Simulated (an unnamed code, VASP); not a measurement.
**Li2O: VASP beside the unnamed code**

Contents of INCAR:

```
ALGO = Normal
EDIFF = 1E-6
ENCUT = 750
GGA = PE
GGA_COMPAT = F
ISIF = 2
ISMEAR = 0
LASPH = T
LCHARG = F
LREAL = F
LWAVE = F
NBANDS = 13
NELM = 120
PREC = Accurate
SIGMA = 0.016
```

File KPOINTS:

```
k-points
0
Gamma
  10 10 10
```

POSCAR

```
Li2O
1.0
    0.0000000000      2.3268543819      2.3268543819
    2.3268543819      0.0000000000      2.3268543819
    2.3268543819      2.3268543819      0.0000000000
O Li
1 2
Direct
    0.0000000000      0.0000000000      0.0000000000
    0.2500000000      0.2500000000      0.2500000000
    0.7500000000      0.7500000000      0.7500000000
```

Contents of input.yaml:

```yaml
crystal:
  lattice:
    - [0.0, 2.3268543819, 2.3268543819]
    - [2.3268543819, 0.0, 2.3268543819]
    - [2.3268543819, 2.3268543819, 0.0]
  atoms:
    - { symbol: O, position: [0.0, 0.0, 0.0] }
    - { symbol: Li, position: [0.25, 0.25, 0.25] }
    - { symbol: Li, position: [0.75, 0.75, 0.75] }
hamiltonian:
  xc: pbe
  pseudopotentials: { kind: paw }
kpoints:
  mp_grid: { grid: [10, 10, 10] }
scf:
  occupations: { method: gaussian, width: 0.016 }
output:
  forces: true
  stress: true
  eigenvalues: true
  write_density: true
  write_potential: true
  elf: true
  volumetric_format: npy
```

Alike in both runs: task single point; functional PBE; k mesh 10 × 10 × 10; occupations gaussian, width 0.016 eV; no spin polarisation.

```csv
,VASP,unnamed code
version,VASP 6.6.1,unnamed code
potentials or method,"VASP PAW PBE potentials, release 64 (O, Li_sv)",unnamed-code PAW
plane-wave cutoff (eV),750,420
valence electrons in the cell,12,12
```

|  | VASP | unnamed code | unnamed code less VASP |
| --- | --- | --- | --- |
| gap on the k mesh at the Fermi level (eV) | 4.94 | 4.95 | +0.012 |
| least direct gap on the mesh (eV) | 5.11 | 5.11 | -0.001 |
| pressure (GPa) | -1.7 | -1.4 | +0.35 |

The functional is the same, so the differences come from potentials, cutoffs and numerics.

Cost of the runs:

- unnamed code: 0.35 s of wall time on 2 threads of an Intel Xeon 6975P-C (Granite Rapids), started by `dft run input.yaml --threads 2 --pin off --max-ram 5632MiB --backend cpu --events-out ev --progress --plain --runs-dir out`.

Each run was timed once on a shared host, so it is rough. A run may also have computed things that aren't shown. The unnamed code was a development build. These times show the scale of the cost.
